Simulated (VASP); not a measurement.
Here is a VASP 6.6.1 calculation.

Contents of INCAR:

```
SYSTEM = CdTe
PREC     = Accurate       ! precision mode
ENCUT    = 500            ! plane-wave cutoff, eV
EDIFF    = 1E-6           ! SCF threshold, eV
ISMEAR   = 0              ! smearing method
SIGMA    = 0.02           ! smearing width, eV
LREAL    = .FALSE.        ! projectors in reciprocal space
LASPH    = .TRUE.         ! aspherical terms in the spheres
NELM     = 120            ! most SCF steps
ALGO     = Normal         ! electronic algorithm
ISIF     = 2              ! what is computed and relaxed
LWAVE    = .FALSE.        ! write WAVECAR
LCHARG   = .TRUE.         ! write CHGCAR
GGA      = PE             ! functional
LELF     = .TRUE.         ! ELF
LVHAR    = .TRUE.       
NBANDS   = 16             ! bands
GGA_COMPAT= .FALSE.
```

KPOINTS

```
regular mesh
0
G
  8 8 8
  0 0 0
```

The input POSCAR:

```
CdTe
1.0
    0.0000000000      3.3096311708      3.3096311708
    3.3096311708      0.0000000000      3.3096311708
    3.3096311708      3.3096311708      0.0000000000
Cd Te
1 1
Direct
    0.0000000000      0.0000000000      0.0000000000
    0.7500000000      0.7500000000      0.7500000000
```

Potentials or basis: VASP PAW PBE potentials, release 64 (Cd, Te).

Launch:

```sh
$ cat potpaw_PBE.64/Cd/POTCAR potpaw_PBE.64/Te/POTCAR > POTCAR
$ mpirun -np 1 vasp_std > vasp.out
```

(1) What does it give for the band gap on the k mesh?

(2) Predict the pressure.

Answers

(1) 0.58 eV.

(2) 0.1 GPa.

Caveat: semilocal functionals underestimate gaps, and a narrow one can read as zero; spin-orbit coupling is left out, which moves the levels of the heavy elements.

Run time: the PBE single point behind this (2 atoms in its input) took 35 s of wall time on one MPI rank of Intel Xeon 8481C. The host was shared with other jobs.
